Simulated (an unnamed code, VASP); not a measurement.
Si3WC2 in VASP and in the unnamed code

```
Si W C
1.0
     5.65539    0.00000    0.00000
    -2.82769    4.89771    0.00000
     0.00000    0.00000    3.09026
Si W C
3 1 2
Direct
  0.00000 0.50000 0.50000
  0.50000 0.00000 0.50000
  0.50000 0.50000 0.50000
  0.00000 0.00000 0.00000
  0.66667 0.33333 0.00000
  0.33333 0.66667 0.00000
```

Change from the starting cell: species swapped into the PrB2Ru3 type (P6/mmm, No. 191).

Alike in both runs: task relaxation of cell and atoms; functional PBE; k mesh 6 × 6 × 6; occupations gaussian, width 0.1 eV; no spin polarisation.

```csv
,VASP,unnamed code
version,VASP 6.6.1,unnamed code
potentials or method,"VASP PAW PBE potentials, release 64 (Si, W_sv, C), cutoff 600 eV","scalar-relativistic, plane waves, PAW"
valence electrons in the cell,34,34
```

The unnamed code gave:

- gap on the k mesh at the Fermi level, each at its own relaxed structure (eV): none
- relaxed volume (Å³/atom): 10.94
- relaxed length of the cell vector where the two differ most in proportion (Å): 5.297

Estimate VASP's values.

gap on the k mesh at the Fermi level, each at its own relaxed structure (eV): none; relaxed volume (Å³/atom): 10.94; relaxed length of the cell vector where the two differ most in proportion (Å): 5.296.

A gap of «none» marks a metal or a gap that the smearing closes.

Spin-orbit coupling is off throughout. Noted on VASP's run: the volume moved by over 15 %.

How long it took:

|  | VASP | unnamed code |
| --- | --- | --- |
| wall time | not given | 64 s |
| run on | 1 core | 1 thread |
| processor | Intel Xeon 8259CL | Intel Xeon at 2.5 GHz (Skylake/Cascade Lake) |
| launch command | `mpirun -np 1 vasp_std > vasp.out` | `dft run input.yaml --threads 1 --pin off --max-ram 2560MiB --backend cpu --events-out ev --progress --plain --runs-dir out` |

Each time is that of a single run on a host shared with other jobs, which can slow it. The unnamed code's time covers its whole relaxation, of 8 steps. The unnamed code was a development build. These times show the scale of the cost.
